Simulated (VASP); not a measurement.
# MgO in VASP: further runs

The runs below take MgO through single point, with PBEsol.

Everything below comes from runs of VASP 6.6.1. Logs are shortened: lines on timing, memory, paths and dates and some standing lists are left out, and cuts for length are marked.

## 1. The cell of the first run

Symmetry: P2_1, No. 4, monoclinic system. Conventional cell: a = 3.303 Å, b = 5.019 Å, c = 3.303 Å, α = 90.00°, β = 120.00°, γ = 90.00°. Mg (site symmetry 1) has 4 O at 1.97 to 2.00 Å within 2.6 Å. O (site symmetry 1) has 4 Mg at 1.97 to 2.00 Å within 2.6 Å.

## 2. Single point, PBEsol

INCAR

```
SYSTEM = MgO
PREC = Accurate
ENCUT = 600
EDIFF = 1E-6
ISMEAR = 0
SIGMA = 0.05
LREAL = .False.
LASPH = .True.
NELM = 120
ALGO = Normal
ISIF = 2
LWAVE = .False.
LCHARG = .False.
GGA = PS
NBANDS = 16
GGA_COMPAT = .False.
```

KPOINTS

```
regular mesh
0
Gamma
  9 9 6
  0 0 0
```

POSCAR

```
MgO
1.0
    3.3034677759      0.0000000000      0.0000000000
   -1.6517338880      2.8608870145      0.0000000000
    0.0000000000      0.0000000000      5.0193881071
Mg O
2 2
Direct
    0.3350192040      0.6918336864      0.0036583441
    0.6649807960      0.3081663136      0.5036583441
    0.3317693481      0.6433191775      0.4009416559
    0.6682306519      0.3566808225      0.9009416559
```

Potentials or basis: VASP PAW PBE potentials, release 64 (Mg, O).

Launch:

```bash
> cat potpaw_PBE.64/Mg/POTCAR potpaw_PBE.64/O/POTCAR > POTCAR
> mpirun -np 1 vasp_std > vasp.out
```

OUTCAR:

```text
SYSTEM = MgO
   PREC = Accurate
   ENCUT = 600
   EDIFF = 1E-6
   ISMEAR = 0
   LREAL = .False.
   LASPH = .True.
   NELM = 120
   ISIF = 2
   GGA = PS

 ion  position               nearest neighbor table
   1  0.335  0.692  0.004-   4 1.97   4 1.98   4 1.98   3 2.00   2 3.07   2 3.07   2 3.16   2 3.16
                             2 3.24   2 3.24
   2  0.665  0.308  0.504-   3 1.97   3 1.98   3 1.98   4 2.00   1 3.07   1 3.07   1 3.16   1 3.16
                             1 3.24   1 3.24
   3  0.332  0.643  0.401-   2 1.97   2 1.98   2 1.98   1 2.00
   4  0.668  0.357  0.901-   1 1.97   1 1.98   1 1.98   2 2.00

  LATTYP: Found a hexagonal cell.
 ALAT       =     3.3034677759
 C/A-ratio  =     1.5194300195

  Lattice vectors:

 A1 = (   3.3034677759,   0.0000000000,   0.0000000000)
 A2 = (  -1.6517338880,   2.8608870145,   0.0000000000)
 A3 = (   0.0000000000,   0.0000000000,   5.0193881071)

Analysis of symmetry for initial positions (statically):
=====================================================================
 Subroutine PRICEL returns:
 Original cell was already a primitive cell.

 Routine SETGRP: Setting up the symmetry group for a
 hexagonal supercell.

 Subroutine GETGRP returns: Found  2 space group operations
 (whereof  1 operations were pure point group operations)
 out of a pool of 24 trial point group operations.

The static configuration has the point symmetry C_1 .
 The point group associated with its full space group is C_2 .

Analysis of symmetry for dynamics (positions and initial velocities):
=====================================================================
 Subroutine PRICEL returns:
 Original cell was already a primitive cell.

 Routine SETGRP: Setting up the symmetry group for a
 hexagonal supercell.

 Subroutine GETGRP returns: Found  2 space group operations
 (whereof  1 operations were pure point group operations)
 out of a pool of 24 trial point group operations.

The dynamic configuration has the point symmetry C_1 .
 The point group associated with its full space group is C_2 .

 Subroutine INISYM returns: Found  2 space group operations
 (whereof  1 operations are pure point group operations),
 and found     1 'primitive' translations

----------------------------------------------------------------------------------------

                                     Primitive cell

  volume of cell :      47.4375

  direct lattice vectors                    reciprocal lattice vectors
     3.303467776  0.000000000  0.000000000     0.302712201  0.174770971  0.000000000
    -1.651733888  2.860887014  0.000000000     0.000000000  0.349541941  0.000000000
     0.000000000  0.000000000  5.019388107     0.000000000  0.000000000  0.199227471

  length of vectors
     3.303467776  3.303467776  5.019388107     0.349541941  0.349541941  0.199227471

  position of ions in fractional coordinates (direct lattice)
     0.335019204  0.691833686  0.003658344
     0.664980796  0.308166314  0.503658344
     0.331769348  0.643319177  0.400941656
     0.668230652  0.356680823  0.900941656

  ion indices of the primitive-cell ions
   primitive index   ion index
                 1           1
                 2           2
                 3           3
                 4           4

----------------------------------------------------------------------------------------

 KPOINTS: regular mesh

Automatic generation of k-mesh.
 Grid dimensions read from file:
 generate k-points for:    9    9    6

 Generating k-lattice:

  Cartesian coordinates                     Fractional coordinates (reciprocal lattice)
     0.033634689  0.019418997  0.000000000     0.111111111  0.000000000  0.000000000
     0.000000000  0.038837993  0.000000000     0.000000000  0.111111111  0.000000000
     0.000000000  0.000000000  0.033204579     0.000000000  0.000000000  0.166666667

  Length of vectors
     0.038837993  0.038837993  0.033204579

  Shift w.r.t. Gamma in fractional coordinates (k-lattice)
     0.000000000  0.000000000  0.000000000

 Subroutine IBZKPT returns following result:
 ===========================================

 Found    164 irreducible k-points:

 Following reciprocal coordinates:
            Coordinates               Weight
  0.000000  0.000000  0.000000      1.000000
  0.111111  0.000000  0.000000      2.000000
  0.000000  0.111111  0.000000      2.000000
 -0.111111  0.111111  0.000000      2.000000
  0.222222  0.000000  0.000000      2.000000
  0.000000  0.222222  0.000000      2.000000
[... 16 lines left out ...]
  0.333333  0.111111  0.000000      2.000000
 -0.111111  0.444444  0.000000      2.000000
 [... further k-points ...]
   k-points           NKPTS =    164   k-points in BZ     NKDIM =    164   number of bands    NBANDS=     16
   number of dos      NEDOS =    301   number of ions     NIONS =      4
   total plane-waves  NPLWV =  31360
   dimension x,y,z NGX =    28 NGY =   28 NGZ =   40
   dimension x,y,z NGXF=    56 NGYF=   56 NGZF=   80
   ions per type =               2   2
   NGX,Y,Z   is equivalent  to a cutoff of  14.09, 14.09, 13.25 a.u.
   NGXF,Y,Z  is equivalent  to a cutoff of  28.18, 28.18, 26.50 a.u.
 SYSTEM =  MgO
   PREC   = accura    normal or accurate (medium, high low for compatibility)
   ISTART =      0    job   : 0-new  1-cont  2-samecut
   ICHARG =      2    charge: 1-file 2-atom 10-const
   ISPIN  =      1    spin polarized calculation?
   LNONCOLLINEAR =      F non collinear calculations
   LSORBIT =      F    spin-orbit coupling
   LASPH  =      T    aspherical Exc in radial PAW
   ENCUT  =  600.0 eV  44.10 Ry    6.64 a.u.   6.60  6.60 10.02*2*pi/ulx,y,z
   NELM   =    120;   NELMIN=  2; NELMDL= -5     # of ELM steps
   EDIFF  = 0.1E-05   stopping-criterion for ELM
   LREAL  =      F    real-space projection
   EDIFFG = 0.1E-04   stopping-criterion for IOM
   NSW    =      0    number of steps for IOM
   IBRION =     -1    ionic relax: 0-MD 1-quasi-New 2-CG
   NFREE  =      0    steps in history (QN), initial steepest desc. (CG)
   ISIF   =      2    stress and relaxation
   ISYM   =      2    0-nonsym 1-usesym 2-fastsym
   POTIM  = 0.5000    time-step for ionic-motion
   TEBEG  =    0.0;   TEEND  =   0.0 temperature during run
   PSTRESS=    0.0 pullay stress
   NELECT =      16.0000    total number of electrons
   NUPDOWN=      -1.0000    fix difference up-down
   EMIN   =  10.00;   EMAX   =-10.00  energy-range for DOS
   EFERMI =   0.00;   METHOD = LEGACY
   ISMEAR =     0;   SIGMA  =   0.05  broadening in eV -4-tet -1-fermi 0-gaus
   EFERMI_NEDOS =   21; number of points for ismear=-14 and -15
   IALGO  =     38    algorithm
   IMIX   =      4    mixing-type and parameters
     AMIX     =   0.40;   BMIX     =  1.00
     AMIX_MAG =   1.60;   BMIX_MAG =  1.00
  volume/ion in A,a.u.               =      11.86        80.03
  Fermi-wavevector in a.u.,A,eV,Ry     =   1.139570  2.153475 17.668792  1.298620
  Thomas-Fermi vector in A             =   2.276273
   LORBIT       =      0    0 simple, 1 ext, 2 COOP (PROOUT), +10 PAW based schemes
   GGA     = PS    functional components
   LHFCALC =     F    Hartree Fock is set to
   AEXX    =    0.0000 exact exchange contribution
   IVDW    =     0    specifies the selected vdW correction
   LEPSILON=     F    determine dielectric tensor
   LRPA    =     F    only Hartree local field effects (RPA)
 non-spin polarized calculation
 Gauss-broadening in eV      SIGMA  =   0.05
  energy-cutoff  :      600.00
  volume of cell :       47.44
 maximum number of plane-waves:      1610
   NGX = 13   NGY = 13   NGZ = 21

 number of electron      15.9999998 magnetization

 Free energy of the ion-electron system (eV)
  ---------------------------------------------------
  ext. energy  EPLUGINS =         0.00000000
  ---------------------------------------------------
  free energy    TOTEN  =       -24.52243971 eV

  energy without entropy =      -24.52243971  energy(sigma->0) =      -24.52243971

 E-fermi :   1.2776     XC(G=0):  -9.9603

 val. band max:        0.9996717260   @ k =   0.0000   0.0000   0.0000
 cond. band min:       4.3109417551   @ k =   0.0000   0.0000   0.0000
 fundamental gap:      3.3112700291
 Fermi energy:         1.2775501627

 k-point     1 :       0.0000    0.0000    0.0000
  band No.  band energies     occupation
      1     -15.1713      2.00000
      2     -14.3591      2.00000
      3      -2.3246      2.00000
      4       0.2055      2.00000
      5       0.2804      2.00000
      6       0.4926      2.00000
[... 8 lines left out ...]
     15      17.0226      0.00000
     16      17.7780      0.00000

 k-point     2 :       0.1111    0.0000    0.0000
  band No.  band energies     occupation
      1     -15.1088      2.00000
      2     -14.3378      2.00000
      3      -2.2031      2.00000
      4      -0.0750      2.00000
      5       0.1662      2.00000
      6       0.1877      2.00000
[... 8 lines left out ...]
     15      16.9510      0.00000
     16      17.4030      0.00000

 k-point     3 :       0.0000    0.1111    0.0000
  band No.  band energies     occupation
      1     -15.1098      2.00000
      2     -14.3362      2.00000
      3      -2.2060      2.00000
      4      -0.0965      2.00000
      5       0.1407      2.00000
      6       0.1778      2.00000
[... 8 lines left out ...]
     15      17.1371      0.00000
     16      17.3390      0.00000

 k-point     4 :      -0.1111    0.1111    0.0000
  band No.  band energies     occupation
      1     -15.1079      2.00000
      2     -14.3390      2.00000
      3      -2.2011      2.00000
      4      -0.0694      2.00000
      5       0.1761      2.00000
      6       0.2137      2.00000
[... 8 lines left out ...]
     15      16.9714      0.00000
     16      17.3121      0.00000
[... 324 lines left out ...]
 k-point    22 :       0.3333   -0.1111    0.0000
  band No.  band energies     occupation
      1     -14.7942      2.00000
      2     -14.2667      2.00000
      3      -1.5436      2.00000
      4      -1.2712      2.00000
      5      -0.7680      2.00000
      6      -0.1087      2.00000
[... 8 lines left out ...]
     15      15.3589      0.00000
     16      16.5681      0.00000

 k-point    23 :       0.3333    0.1111    0.0000
  band No.  band energies     occupation
      1     -14.5996      2.00000
      2     -14.2446      2.00000
      3      -1.8747      2.00000
      4      -1.1350      2.00000
      5      -0.9808      2.00000
      6      -0.3442      2.00000
[... 8 lines left out ...]
     15      15.2773      0.00000
     16      16.9128      0.00000

 k-point    24 :      -0.1111    0.4444    0.0000
  band No.  band energies     occupation
      1     -14.6123      2.00000
      2     -14.2289      2.00000
      3      -1.9624      2.00000
      4      -1.1321      2.00000
      5      -0.9541      2.00000
      6      -0.3546      2.00000
[... 8 lines left out ...]
     15      15.1531      0.00000
     16      16.5873      0.00000

 [... further k-points ...]
[... 5 lines left out ...]
  --------------------------------------------------------------------------------------
  -------------------------------------------------------------------------------------
  Total       -0.1849146     -0.2233182     -0.1109848      0.0523724      0.0000000      0.0000000
  in kB       -6.2454011     -7.5424628     -3.7484570      1.7688510      0.0000000      0.0000000
  external PRESSURE =      -5.8454403 kB  Pullay stress =       0.0000000 kB

 VOLUME and BASIS-vectors are now :
 -----------------------------------------------------------------------------
  energy-cutoff  :      600.00
  volume of cell :       47.44
      direct lattice vectors                 reciprocal lattice vectors
     3.303467776  0.000000000  0.000000000     0.302712201  0.174770971  0.000000000
    -1.651733888  2.860887014  0.000000000     0.000000000  0.349541941  0.000000000
     0.000000000  0.000000000  5.019388107     0.000000000  0.000000000  0.199227471

 POSITION                                       TOTAL-FORCE (eV/Angst)
 -----------------------------------------------------------------------------------
     -0.03600      1.97926      0.01836         0.100632     -0.250330      0.038800
      1.68773      0.88163      2.52806        -0.100632      0.250330      0.038800
      0.03340      1.84046      2.01248        -0.081669      0.137499     -0.038800
      1.61834      1.02042      4.52218         0.081669     -0.137499     -0.038800
 -----------------------------------------------------------------------------------
    total drift:                               -0.000000     -0.000000      0.001383

  FREE ENERGIE OF THE ION-ELECTRON SYSTEM (eV)
  ---------------------------------------------------
  free  energy   TOTEN  =       -24.5224397076 eV

  energy  without entropy=      -24.5224397076  energy(sigma->0) =      -24.52243971
```

Run time: 2.6 min. Hardware: 1 thread of Oxide Virtual Turin-like, shared host; peak memory 0.25 GiB.

What came out:

* Free energy: -24.5224 eV
* Pressure: -0.6 GPa
* Largest force: 0.273 eV/Å
* Band gap on the k mesh: 3.31 eV

Forces in eV/Å, atoms in the order of the input:
```
Mg   0.101 -0.250  0.039
Mg  -0.101  0.250  0.039
O   -0.082  0.137 -0.039
O    0.082 -0.137 -0.039
```

Caveat: the PAW data sets were made with another functional, which shifts forces and pressure a little.

[end of part 1 of 2]
